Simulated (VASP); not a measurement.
# Hf (P6_3/mmc) in VASP: elastic constants with PBEsol

Aim: the elastic constants of Hf with PBEsol.

All numbers are computed with VASP 6.6.1; they aren't measurements. Logs are shortened: lines on timing, memory, paths and dates and some standing lists are left out, and cuts for length are marked.

## Step 1: The cell of the first run

It takes space group P6_3/mmc (No. 194, hexagonal). The conventional cell has a = 3.096 Å, b = 3.096 Å, c = 4.921 Å, α = 90.00°, β = 90.00°, γ = 120.00°. Within 4.0 Å of Hf (site symmetry -6m2) lie 12 Hf at 3.04 to 3.10 Å.

## Step 2: Elastic constants, PBEsol

The input, INCAR:

```
  PREC = Accurate
  ENCUT = 500
  EDIFF = 1E-8
  ISMEAR = -1
  SIGMA = 0.1
  LREAL = False
  LASPH = True
  NELM = 120
  ALGO = Normal
  ISIF = 3
  LWAVE = False
  LCHARG = True
  GGA = PS
  IBRION = 6
  NFREE = 2
  POTIM = 0.015
  NSW = 1
  GGA_COMPAT = False
```

The input, KPOINTS:

```
Automatic mesh
0
Gamma
  18 18 10
```

The input, POSCAR:

```
Hf
1.0
    3.0964341662      0.0000000000      0.0000000000
   -1.5482170831      2.6815906491      0.0000000000
    0.0000000000      0.0000000000      4.9209713058
Hf
2
Direct
    0.3333333333      0.6666666667      0.2500000000
    0.6666666667      0.3333333333      0.7500000000
```

Potentials or basis: VASP PAW PBE potentials, release 64 (Hf_pv).

The run is started by

```
cat potpaw_PBE.64/Hf_pv/POTCAR > POTCAR
mpirun -np 1 vasp_std > vasp.out
```

OUTCAR:

```text
PREC = Accurate
   ENCUT = 500
   EDIFF = 1E-8
   ISMEAR = -1
   LREAL = False
   LASPH = True
   NELM = 120
   ISIF = 3
   GGA = PS
   IBRION = 6
   NFREE = 2
   POTIM = 0.015
   NSW = 1

 ion  position               nearest neighbor table
   1  0.333  0.667  0.250-   2 3.04   2 3.04   2 3.04   2 3.04   2 3.04   2 3.04
   2  0.667  0.333  0.750-   1 3.04   1 3.04   1 3.04   1 3.04   1 3.04   1 3.04

  LATTYP: Found a hexagonal cell.
 ALAT       =     3.0964341662
 C/A-ratio  =     1.5892381500

  Lattice vectors:

 A1 = (   3.0964341662,   0.0000000000,   0.0000000000)
 A2 = (  -1.5482170831,   2.6815906491,   0.0000000000)
 A3 = (   0.0000000000,   0.0000000000,   4.9209713058)

Analysis of symmetry for initial positions (statically):
=====================================================================
 Subroutine PRICEL returns:
 Original cell was already a primitive cell.

 Routine SETGRP: Setting up the symmetry group for a
 hexagonal supercell.

 Subroutine GETGRP returns: Found 24 space group operations
 (whereof 12 operations were pure point group operations)
 out of a pool of 24 trial point group operations.

The static configuration has the point symmetry D_3d.
 The point group associated with its full space group is D_6h.

Analysis of symmetry for dynamics (positions and initial velocities):
=====================================================================
 Subroutine PRICEL returns:
 Original cell was already a primitive cell.

 Routine SETGRP: Setting up the symmetry group for a
 hexagonal supercell.

 Subroutine GETGRP returns: Found 24 space group operations
 (whereof 12 operations were pure point group operations)
 out of a pool of 24 trial point group operations.

The dynamic configuration has the point symmetry D_3d.
 The point group associated with its full space group is D_6h.

 Subroutine INISYM returns: Found 24 space group operations
 (whereof 12 operations are pure point group operations),
 and found     1 'primitive' translations

----------------------------------------------------------------------------------------

                                     Primitive cell

  volume of cell :      40.8606

  direct lattice vectors                    reciprocal lattice vectors
     3.096434166  0.000000000  0.000000000     0.322952127  0.186456497  0.000000000
    -1.548217083  2.681590649  0.000000000     0.000000000  0.372912995  0.000000000
     0.000000000  0.000000000  4.920971306     0.000000000  0.000000000  0.203211914

  length of vectors
     3.096434166  3.096434166  4.920971306     0.372912995  0.372912995  0.203211914

  position of ions in fractional coordinates (direct lattice)
     0.333333333  0.666666667  0.250000000
     0.666666667  0.333333333  0.750000000

  ion indices of the primitive-cell ions
   primitive index   ion index
                 1           1
                 2           2

----------------------------------------------------------------------------------------

 KPOINTS: Automatic mesh

Automatic generation of k-mesh.
[... 118 lines left out ...]

  FORCE on cell =-STRESS in cart. coord.  units (eV):
  Direction    XX          YY          ZZ          XY          YZ          ZX
  --------------------------------------------------------------------------------------
  -------------------------------------------------------------------------------------
  Total        1.6982337      1.6982337      1.6685176     -0.0000000      0.0000000     -0.0000000
  in kB       66.5890564     66.5890565     65.4238661     -0.0000000      0.0000000     -0.0000000
  external PRESSURE =      66.2006597 kB  Pullay stress =       0.0000000 kB
[... 89 lines left out ...]
  FREE ENERGIE OF THE ION-ELECTRON SYSTEM (eV)
  ---------------------------------------------------
  free  energy   TOTEN  =       -20.9556625086 eV

  energy  without entropy=      -20.9021600096  energy(sigma->0) =      -20.92891126

[... ionic steps 4 to 14 ...]

--------------------------------------- Ionic step       15  -------------------------------------------

 number of electron      20.0000003 magnetization

------------------------ aborting loop because EDIFF is reached ----------------------------------------
[... 67 lines left out ...]
--------------------------------------- Ionic step       17  -------------------------------------------

 number of electron      20.0000001 magnetization

 Free energy of the ion-electron system (eV)
  ---------------------------------------------------
  ext. energy  EPLUGINS =         0.00000000
  ---------------------------------------------------
  free energy    TOTEN  =       -20.98730793 eV

  energy without entropy =      -20.93408640  energy(sigma->0) =      -20.96069716

 E-fermi :   5.3849     XC(G=0): -11.8133

 val. band max:        5.3816436086   @ k =   0.2222   0.2222   0.5000
 cond. band min:       5.3965413862   @ k =  -0.0556   0.1667   0.4000
 fundamental gap:      0.0148977776
 Fermi energy:         5.3849174445

 k-point     1 :       0.0000    0.0000    0.0000
  band No.  band energies     occupation
      1     -25.5806      2.00000
      2     -24.5809      2.00000
      3     -24.5809      2.00000
      4     -24.4141      2.00000
      5     -24.4141      2.00000
      6     -24.4125      2.00000
      7      -2.2889      2.00000
      8       1.3817      2.00000
      9       6.3891      0.00009
     10       6.5916      0.00001
     11       6.5916      0.00001
     12       6.8602      0.00000
     13       7.5034      0.00000
     14       7.5034      0.00000
[... 377 lines left out ...]
      1     -25.3263      2.00000
      2     -25.1385      2.00000
      3     -25.0824      2.00000
      4     -24.8620      2.00000
      5     -24.7037      2.00000
      6     -24.5949      2.00000
      7       2.0179      2.00000
      8       2.7180      2.00000
      9       2.9627      2.00000
     10       4.5889      1.99930
     11       5.9806      0.00516
     12       6.3842      0.00009
     13       7.1527      0.00000
     14      10.9816      0.00000

 [... further k-points ...]

------------------------ aborting loop because EDIFF is reached ----------------------------------------

  FORCE on cell =-STRESS in cart. coord.  units (eV):
  Direction    XX          YY          ZZ          XY          YZ          ZX
  --------------------------------------------------------------------------------------
  -------------------------------------------------------------------------------------
  Total        1.7001466      1.7001466      1.6745364      0.0000000      0.0000000      0.0000000
  in kB       66.6640654     66.6640654     65.6598688      0.0000000      0.0000000      0.0000000
  external PRESSURE =      66.3293332 kB  Pullay stress =       0.0000000 kB
[... 17 lines left out ...]
  FREE ENERGIE OF THE ION-ELECTRON SYSTEM (eV)
  ---------------------------------------------------
  free  energy   TOTEN  =       -20.9873079256 eV

  energy  without entropy=      -20.9340863995  energy(sigma->0) =      -20.96069716

 INTERNAL STRAIN TENSORS FROM STRAINED CELLS
 ============================================

 INTERNAL STRAIN TENSOR FOR ION    1 for displacements in x,y,z  (eV/Angst):
          X           Y           Z          XY          YZ          ZX
  --------------------------------------------------------------------------------
  x    -0.00000    -0.00000    -0.00000    -2.85310     0.00000     0.00000
  y    -2.83979     2.83008     0.00000     0.00019     0.00002    -0.00004
  z    -0.00000     0.00000     0.00000     0.00000     0.00520     0.00000

 INTERNAL STRAIN TENSORS FROM DISPLACED ATOMS
 ============================================

 INTERNAL STRAIN TENSOR FOR ION    1 for displacements in x,y,z  (eV/Angst):
          X           Y           Z          XY          YZ          ZX
  --------------------------------------------------------------------------------
  x     0.00000     0.00000     0.00000    -2.84449     0.00000     0.00000
  y    -2.84449     2.84449    -0.00000     0.00000     0.00000     0.00000
  z     0.00000     0.00000     0.00000     0.00000     0.00000     0.00000

 INTERNAL STRAIN TENSOR FOR ION    2 for displacements in x,y,z  (eV/Angst):
          X           Y           Z          XY          YZ          ZX
  --------------------------------------------------------------------------------
  x     0.00000    -0.00000     0.00000     2.84449     0.00000     0.00000
  y     2.84449    -2.84449     0.00000     0.00000     0.00000     0.00000
  z     0.00000     0.00000    -0.00000     0.00000     0.00000     0.00000

 Eigenvectors and eigenvalues of the dynamical matrix
 ----------------------------------------------------

   1 f  =    3.822844 THz    24.019634 2PiTHz  127.516334 cm-1    15.810003 meV
             X         Y         Z           dx          dy          dz
     -0.000000  1.787727  1.230243    -0.000000   -0.000000    0.707107
      1.548217  0.893864  3.690728     0.000000   -0.000000   -0.707107
[... 21 lines left out ...]
   6 f  =    0.000000 THz     0.000000 2PiTHz    0.000001 cm-1     0.000000 meV
             X         Y         Z           dx          dy          dz
     -0.000000  1.787727  1.230243     0.187588    0.415975    0.540162
      1.548217  0.893864  3.690728     0.187588    0.415975    0.540162

--------------------------------------------------------------------------------------------------------

 ELASTIC MODULI CONTR FROM IONIC RELAXATION (kBar)
 Direction    XX          YY          ZZ          XY          YZ          ZX
 --------------------------------------------------------------------------------
 XX        -180.9852    180.9852     -0.0000      0.0000      0.0000      0.0000
 YY         180.9852   -180.9852      0.0000     -0.0000      0.0000      0.0000
 ZZ          -0.0000      0.0000     -0.0000      0.0000      0.0000      0.0000
 XY           0.0000     -0.0000      0.0000   -180.9852      0.0000      0.0000
 YZ           0.0000      0.0000      0.0000      0.0000      0.0000      0.0000
 ZX           0.0000      0.0000      0.0000      0.0000      0.0000      0.0000
 --------------------------------------------------------------------------------

 TOTAL ELASTIC MODULI (kBar)
 Direction    XX          YY          ZZ          XY          YZ          ZX
 --------------------------------------------------------------------------------
 XX        2043.7780    929.7071    849.8516      0.0000     -0.0000      0.0000
 YY         929.7071   2043.7780    849.8516     -0.0000     -0.0000      0.0000
 ZZ         849.8516    849.8516   2363.8227     -0.0000     -0.0000      0.0000
 XY           0.0000     -0.0000     -0.0000    557.0354      0.0000      0.0000
 YZ           0.0000      0.0000     -0.0000     -0.0000    489.9890      0.0000
 ZX           0.0000      0.0000      0.0000      0.0000      0.0000    489.9890
 --------------------------------------------------------------------------------
```

Wall time 54 min (1 thread of Intel Xeon Platinum 8175M at 2.50GHz (Skylake/Cascade Lake), shared host); peak memory 0.88 GiB.

Results:

```
Voigt bulk modulus            : 137 GPa
Highest phonon frequency at Γ : 128 cm⁻¹
```

Phonon frequencies in cm⁻¹ (negative: imaginary):
```tsv
q point	frequencies
(0.000, 0.000, 0.000)	0 0 0 73 73 128
```

Elastic tensor in Voigt notation (GPa, in the Cartesian axes of the cell as first typed):
```
211 100  92   0   0   0
100 211  92   0   0   0
 92  92 243   0   0   0
  0   0   0  49   0   0
  0   0   0   0  49   0
  0   0   0   0   0  56
```

Clamped-ion elastic tensor (GPa):
```
229  81  92   0   0   0
 81 229  92   0   0   0
 92  92 243   0   0   0
  0   0   0  49   0   0
  0   0   0   0  49   0
  0   0   0   0   0  74
```

On the elastic constants: the cell is under a pressure of 6.6 GPa, the mean of the first three numbers on OUTCAR's first "in kB" line. By convention, VASP's IBRION = 6 tables give the curvature of the energy in logarithmic strain, while the moduli and stability follow from the slopes of stress against strain. In a stressed cell the two differ by the pressure in the nine constants of the upper-left block (C11, C12, …, C33). So 6.6 GPa was added to those nine, and the others, such as C44, are unchanged. That makes C11 211 GPa in place of 204, and the Voigt bulk modulus 137 GPa in place of 130. The table in the OUTCAR excerpt is as VASP printed it.

Caveat: the cell is under stress, which shifts elastic constants; the PAW data sets were made with another functional, which shifts forces and pressure a little; spin-orbit coupling is left out, which moves the levels of the heavy elements.
